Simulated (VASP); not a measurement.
Here is a VASP 6.6.1 calculation.

Contents of POSCAR:

```
MgSe
1.0
    0.0000000000      2.9550000000      2.9550000000
    2.9550000000      0.0000000000      2.9550000000
    2.9550000000      2.9550000000      0.0000000000
Mg Se
1 1
Direct
    0.0000000000      0.0000000000      0.0000000000
    0.2500000000      0.2500000000      0.2500000000
```

The input INCAR.step1:

```
ALGO     = Normal         # electronic algorithm
EDIFF    = 1E-5           # SCF threshold, eV
ENCUT    = 660            # plane-wave cutoff, eV
GGA      = PE             # functional
GGA_COMPAT= F            
ISMEAR   = 0              # smearing method
LASPH    = T              # aspherical terms in the spheres
LCHARG   = F              # write CHGCAR
LREAL    = F              # projectors in reciprocal space
LWAVE    = T              # write WAVECAR
NBANDS   = 11             # bands
NELM     = 120            # most SCF steps
PREC     = Accurate       # precision mode
SIGMA    = 0.1            # smearing width, eV
```

File INCAR.step2:

```
ALGO     = Normal         # electronic algorithm
EDIFF    = 1E-6           # SCF threshold, eV
ENCUT    = 660            # plane-wave cutoff, eV
GGA_COMPAT= F            
ISIF     = 2              # what is computed and relaxed
ISMEAR   = 0              # smearing method
ISTART   = 1            
LASPH    = T              # aspherical terms in the spheres
LCHARG   = T              # write CHGCAR
LELF     = T              # ELF
LMIXTAU  = T            
LREAL    = F              # projectors in reciprocal space
LVHAR    = T            
LWAVE    = F              # write WAVECAR
METAGGA  = R2SCAN         # meta-GGA
NBANDS   = 11             # bands
NELM     = 120            # most SCF steps
PREC     = Accurate       # precision mode
SIGMA    = 0.1            # smearing width, eV
```

KPOINTS

```
k-points
0
Gamma
  6 6 6
```

Potentials or basis: VASP PAW PBE potentials, release 64 (Mg, Se).

Command:

```sh
$ cat potpaw_PBE.64/Mg/POTCAR potpaw_PBE.64/Se/POTCAR > POTCAR
$ cp INCAR.step1 INCAR
$ mpirun -np 1 vasp_std > vasp.out
$ cp INCAR.step2 INCAR
$ mpirun -np 1 vasp_std > vasp.out
```

Task: What does it give for the pressure?

Result: 0.8 GPa.

Task: Estimate the band gap on the k mesh.

Result: 3.41 eV.

Caveat: the PAW data sets were made with another functional, which shifts forces and pressure a little. A k mesh can miss the band edges.

Timing: the r2SCAN single point behind this (2 atoms in its input) took 1.7 min of wall time on one MPI rank of Intel Xeon 8259CL. The host was shared, so the time is rough.
